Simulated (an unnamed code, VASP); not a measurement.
One calculation of CaO, two programs

Contents of INCAR:

```
  PREC = Accurate
  ENCUT = 520
  EDIFF = 1E-6
  ISMEAR = -1
  SIGMA = 0.03
  LREAL = F
  LASPH = T
  NELM = 100
  ALGO = Normal
  ISIF = 2
  LWAVE = F
  LCHARG = F
  GGA = PE
  NBANDS = 15
```

The input KPOINTS:

```
regular mesh
0
Gamma
  9 9 9
```

Contents of POSCAR:

```
CaO
1.0
    0.0000000000      2.4490000000      2.4490000000
    2.4490000000      0.0000000000      2.4490000000
    2.4490000000      2.4490000000      0.0000000000
Ca O
1 1
Direct
    0.0000000000      0.0000000000      0.0577464271
    0.5000000000      0.5000000000      0.5000000000
```

Input for the unnamed code:

```yaml
crystal:
  lattice:
    - [0.0, 2.449, 2.449]
    - [2.449, 0.0, 2.449]
    - [2.449, 2.449, 0.0]
  atoms:
    - { symbol: Ca, position: [0.0, 0.0, 0.0577464271] }
    - { symbol: O, position: [0.5, 0.5, 0.5] }
kpoints:
  mp_grid: { grid: [9, 9, 9] }
scf:
  occupations: { method: fermi_dirac, width: 0.03 }
hamiltonian:
  xc: pbe
  pseudopotentials: { kind: all_electron, lapw: { basis_error: 0.00025 } }
output:
  forces: true
  stress: true
  eigenvalues: true
```

Alike in both runs: task single point; functional PBE; k mesh 9 × 9 × 9; occupations fermi-dirac, width 0.03 eV; no spin polarisation.

|  | VASP | unnamed code |
| --- | --- | --- |
| version | VASP 6.6.1 | unnamed code |
| potentials or method | VASP PAW PBE potentials, release 64 (Ca_sv, O), cutoff 520 eV | all-electron LAPW, scalar-relativistic |

```csv
,VASP,unnamed code,unnamed code less VASP
gap on the k mesh at the Fermi level (eV),3.96,3.97,+0.012
pressure (GPa),-2.1,-2.6,-0.49
"traceless stress, the component that is largest in VASP (GPa)",-1.59,-1.52,+0.071
rms of the force components (eV/Å),0.289,0.274,-0.0148
```

Atom by atom the forces differ by 0.015 eV/Å (rms over components). The unnamed code ran all-electron here, and VASP with PAW potentials.

How long it took:

- unnamed code: 35 s of wall time on 1 thread of an Arm Neoverse V1, started by `dft run input.yaml --threads 1 --pin off --max-ram 2048MiB --backend cpu --events-out ev --progress --plain --runs-dir out`.

Each time is that of a single run on a shared host, so it is rough. A run may also have computed things that aren't shown. The unnamed code was a development build. These times show the scale of the cost.
